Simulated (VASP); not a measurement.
A run of VASP 6.6.1 is set up as follows.

The input INCAR:

```
ALGO = Normal
EDIFF = 1E-6
ENCUT = 500
GGA = PE
GGA_COMPAT = False
ISIF = 2
ISMEAR = 0
LASPH = True
LCHARG = False
LREAL = False
LWAVE = False
NBANDS = 15
NELM = 120
PREC = Accurate
SIGMA = 0.05
```

KPOINTS

```
k-points
0
Gamma
  4 4 4
```

POSCAR

```
FrCl
1.0
    0.0000000000      3.6142668521      3.6142668521
    3.6142668521      0.0000000000      3.6142668521
    3.6142668521      3.6142668521      0.0000000000
Fr Cl
1 1
Direct
    0.5000000000      0.5000000000      0.5000000000
    0.0000000000      0.0000000000      0.0000000000
```

Potentials or basis: VASP PAW PBE potentials, release 64 (Fr_sv, Cl).

Run with:

```bash
$ cat potpaw_PBE.64/Fr_sv/POTCAR potpaw_PBE.64/Cl/POTCAR > POTCAR
$ mpirun -np 1 vasp_std > vasp.out
```

**Question.** Estimate the band gap on the k mesh.

**Answer.** 4.22 eV (least direct gap 4.35 eV).

**Question.** Estimate the pressure.

**Answer.** 0.0 GPa.

Caveat: spin-orbit coupling is left out, which moves the levels of the heavy elements. A k mesh can miss the band edges.

Time and hardware: the PBE single point behind this (2 atoms in its input) took 51 s of wall time on one MPI rank of Intel Xeon 8259CL. The host was shared with other jobs, which can slow a run.
